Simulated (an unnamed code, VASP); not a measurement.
**One calculation of Al8H, two programs**

INCAR

```
PREC = Accurate ; ENCUT = 520
EDIFF = 1E-7 ; ISMEAR = 0
SIGMA = 0.1 ; LREAL = Auto
LASPH = T ; NELM = 100
ALGO = Normal ; ISIF = 2
LWAVE = F ; LCHARG = F
LDIPOL = T ; IDIPOL = 3
DIPOL = 0.5 0.5 0.300 ; GGA = PE
NBANDS = 40
```

Contents of KPOINTS:

```
regular mesh
0
Gamma
  5 4 1
```

POSCAR

```
Al8H
1.0
    5.7135165837      0.0000000000      0.0000000000
    0.0000000000      8.0801326415      0.0000000000
    0.0000000000      0.0000000000     22.2432786975
Al H
16 2
Direct
    0.2500000000      0.2500000000      0.1798296040
    0.2500000000      0.7500000000      0.1798296040
    0.7500000000      0.2500000000      0.1798296040
    0.7500000000      0.7500000000      0.1798296040
    0.0000000000      0.0000000000      0.2440458181
    0.0000000000      0.5000000000      0.2440458181
    0.5000000000      0.0000000000      0.2440458181
    0.5000000000      0.5000000000      0.2440458181
    0.2500000000      0.2500000000      0.3102598702
    0.2500000000      0.7500000000      0.3102598702
    0.7500000000      0.2500000000      0.3102598702
    0.7500000000      0.7500000000      0.3102598702
    0.0000000000      0.0000000000      0.3705963860
    0.0000000000      0.5000000000      0.3705963860
    0.5000000000      0.0000000000      0.3705963860
    0.5000000000      0.5000000000      0.3705963860
    0.2500000000      0.2035898708      0.4874856286
    0.2500000000      0.2964101292      0.4874856286
```

Input for the unnamed code:

```yaml
crystal:
  lattice:
    - [5.7135165837, 0.0, 0.0]
    - [0.0, 8.0801326415, 0.0]
    - [0.0, 0.0, 22.2432786975]
  atoms:
    - { symbol: Al, position: [0.25, 0.25, 0.179829604] }
    - { symbol: Al, position: [0.25, 0.75, 0.179829604] }
    - { symbol: Al, position: [0.75, 0.25, 0.179829604] }
    - { symbol: Al, position: [0.75, 0.75, 0.179829604] }
    - { symbol: Al, position: [0.0, 0.0, 0.2440458181] }
    - { symbol: Al, position: [0.0, 0.5, 0.2440458181] }
    - { symbol: Al, position: [0.5, 0.0, 0.2440458181] }
    - { symbol: Al, position: [0.5, 0.5, 0.2440458181] }
    - { symbol: Al, position: [0.25, 0.25, 0.3102598702] }
    - { symbol: Al, position: [0.25, 0.75, 0.3102598702] }
    - { symbol: Al, position: [0.75, 0.25, 0.3102598702] }
    - { symbol: Al, position: [0.75, 0.75, 0.3102598702] }
    - { symbol: Al, position: [0.0, 0.0, 0.370596386] }
    - { symbol: Al, position: [0.0, 0.5, 0.370596386] }
    - { symbol: Al, position: [0.5, 0.0, 0.370596386] }
    - { symbol: Al, position: [0.5, 0.5, 0.370596386] }
    - { symbol: H, position: [0.25, 0.2035898708, 0.4874856286] }
    - { symbol: H, position: [0.25, 0.2964101292, 0.4874856286] }
basis:
  ecutwfc: 420
kpoints:
  mp_grid: { grid: [5, 4, 1] }
hamiltonian:
  xc: pbe
  pseudopotentials: { kind: paw, paw: { folder: soft_1 } }
scf:
  occupations: { method: gaussian, width: 0.1 }
output:
  forces: true
  eigenvalues: true
efield:
  axis: 3
  dipole_correction: true
  ramp_width: 0.04
```

Alike in both runs: task single point; functional PBE; k mesh 5 × 4 × 1; occupations gaussian, width 0.1 eV; no spin polarisation.

```csv
,VASP,unnamed code
version,VASP 6.6.1,unnamed code
potentials or method,"VASP PAW PBE potentials, release 64 (Al, H)","scalar-relativistic, plane waves, PAW"
plane-wave cutoff (eV),520,420
valence electrons in the cell,50,50
```

The unnamed code gave:

| Property | Result |
| --- | --- |
| gap on the k mesh at the Fermi level (eV) | none |
| rms of the force components (eV/Å) | 0.083 |

**Question.** What did VASP give for the same quantities?

**Answer.** gap on the k mesh at the Fermi level (eV): none; rms of the force components (eV/Å): 0.082.

Atom by atom the forces differ by 0.005 eV/Å (rms over components). A gap of «none» marks a metal or a gap that the smearing closes.

How long it took:

|  | unnamed code | VASP |
| --- | --- | --- |
| wall time | 39 s | not given |
| run on | 1 thread | 1 core |
| processor | Arm Neoverse V2 | Intel Xeon Platinum 8375C (Ice Lake) |
| launch command | `dft run input.yaml --threads 1 --pin off --max-ram 3072MiB --backend cpu --events-out ev --progress --plain --runs-dir out` | `mpirun -np 1 vasp_std > vasp.out` |

Each run was timed once on a host shared with other jobs, which can slow it. A time includes anything else that the run computed. The unnamed code was a development build. These times show the scale of the cost.
